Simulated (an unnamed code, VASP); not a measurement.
## MgMnCoO4 in VASP and in the unnamed code

The input INCAR:

```
  PREC = Accurate
  ENCUT = 520
  EDIFF = 1E-6
  ISMEAR = -1
  SIGMA = 0.05
  LREAL = F
  LASPH = T
  NELM = 150
  ALGO = Normal
  ISIF = 2
  LWAVE = F
  LCHARG = F
  ISPIN = 2
  MAGMOM = 2 4 0 0 0 0 0
  LORBIT = 11
  LMAXMIX = 4
  GGA = PE
  NBANDS = 37
  KPAR = 4
```

Contents of KPOINTS:

```
Automatic mesh
0
Gamma
  9 6 5
```

The input POSCAR:

```
MgMnCoO4
1.0
    2.9310002060      0.0000000000      0.0000000000
    0.2141127943      5.2136631061      0.0000000000
    0.1098687336      1.4299112562      5.0392798726
Co Mn Mg O
1 1 1 4
Direct
    0.9632079600      0.5779083800      0.5870283800
    0.5069257900      0.9681577600      0.9672239300
    0.4739883500      0.3001481400      0.2911247100
    0.4935918200      0.2867608700      0.6730399900
    0.9913137700      0.1416696700      0.1312262600
    0.0240338200      0.8166876600      0.8198657300
    0.5099655000      0.6799395000      0.2878730000
```

Contents of input.yaml:

```yaml
crystal:
  lattice:
    - [2.931000206, 0.0, 0.0]
    - [0.2141127943, 5.2136631061, 0.0]
    - [0.1098687336, 1.4299112562, 5.0392798726]
  atoms:
    - { symbol: Co, position: [0.96320796, 0.57790838, 0.58702838], spin: 2.0 }
    - { symbol: Mn, position: [0.50692579, 0.96815776, 0.96722393], spin: 4.0 }
    - { symbol: Mg, position: [0.47398835, 0.30014814, 0.29112471] }
    - { symbol: O, position: [0.49359182, 0.28676087, 0.67303999] }
    - { symbol: O, position: [0.99131377, 0.14166967, 0.13122626] }
    - { symbol: O, position: [0.02403382, 0.81668766, 0.81986573] }
    - { symbol: O, position: [0.5099655, 0.6799395, 0.287873] }
hamiltonian:
  xc: pbe
  pseudopotentials: { kind: paw }
magnetization:
  spin_polarized: true
kpoints:
  mp_grid: { grid: [9, 6, 5] }
scf:
  occupations: { method: fermi_dirac, width: 0.05 }
output:
  forces: true
  stress: true
  eigenvalues: true
```

Alike in both runs: task single point; functional PBE; k mesh 9 × 6 × 5; occupations fermi-dirac, width 0.05 eV; collinear spin.

|  | VASP | unnamed code |
| --- | --- | --- |
| version | VASP 6.6.1 | unnamed code |
| potentials or method | VASP PAW PBE potentials, release 64 (Co, Mn_pv, Mg, O) | unnamed-code PAW |
| plane-wave cutoff (eV) | 520 | 420 |
| valence electrons in the cell | 48 | 66 |

|  | VASP | unnamed code | unnamed code less VASP |
| --- | --- | --- | --- |
| pressure (GPa) | -4.2 | -5.2 | -0.97 |
| traceless stress, the component that is largest in VASP (GPa) | -2.14 | -0.43 | +1.711 |
| rms of the force components (eV/Å) | 0.080 | 0.169 | +0.0896 |
| net moment per atom (μB) | 0.86 | 0.00 | -0.855 |
| size of the moment on the site where the two differ most (μB) | 2.74 | 2.51 | -0.233 |

The net moments are unlike, so the other rows may belong to different states. Site moments also hang on the region over which each program counts them. Atom by atom the forces differ by 0.151 eV/Å (rms over components). VASP's potentials hold 48 valence electrons a cell and the unnamed code's 66, so a difference there can come from the potentials and not from the codes.

Noted on the unnamed code's run: odd divisions of the mesh miss points on the zone boundary, where band edges often lie, so the gap on the mesh can be too wide.

Cost of the runs:

- unnamed code: 54 s of wall time on 4 threads of an Intel Xeon Platinum 8259CL (Skylake/Cascade Lake), started by `dft run input.yaml --threads 4 --pin off --max-ram 10240MiB --backend cpu --events-out ev --progress --plain --runs-dir out`.

Each time is that of a single run on a host shared with other jobs, which can slow it. A run may also have computed things that aren't shown. The unnamed code was a development build. These times show the scale of the cost.
